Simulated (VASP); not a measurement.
A run of VASP 6.6.1:

The input INCAR:

```
PREC     = Accurate       # precision mode
ENCUT    = 500            # plane-wave cutoff, eV
EDIFF    = 1E-6           # SCF threshold, eV
ISMEAR   = 1              # smearing method
SIGMA    = 0.1            # smearing width, eV
LREAL    = False          # projectors in reciprocal space
LASPH    = True           # aspherical terms in the spheres
NELM     = 120            # most SCF steps
ALGO     = Normal         # electronic algorithm
ISIF     = 2              # what is computed and relaxed
LWAVE    = False          # write WAVECAR
LCHARG   = False          # write CHGCAR
GGA      = CA             # functional
NBANDS   = 15             # bands
GGA_COMPAT= False
```

KPOINTS

```
regular mesh
0
Gamma
  12 12 9
```

The input POSCAR:

```
HfB2
1.0
    3.0406683814      0.0000000000      0.0000000000
   -1.5203341907      2.6332960628      0.0000000000
    0.0000000000      0.0000000000      3.3418086527
Hf B
1 2
Direct
    0.0000000000      0.0000000000      0.0000000000
    0.3333333333      0.6666666667      0.5000000000
    0.6666666667      0.3333333333      0.5000000000
```

Potentials or basis: VASP PAW LDA potentials, release 64 (Hf_pv, B).

Launch:

```bash
$ cat potpaw_LDA.64/Hf_pv/POTCAR potpaw_LDA.64/B/POTCAR > POTCAR
$ mpirun -np 1 vasp_std > vasp.out
```

Hardware: 1 thread of Intel Xeon 8481C, on a shared host.

**Question.** Estimate the wall time of this run.

**Answer.** It took 19 s on 1 thread of Intel Xeon 8481C, on a shared host, peak memory 0.15 GiB. Counts: scf iterations 13, k points 95.
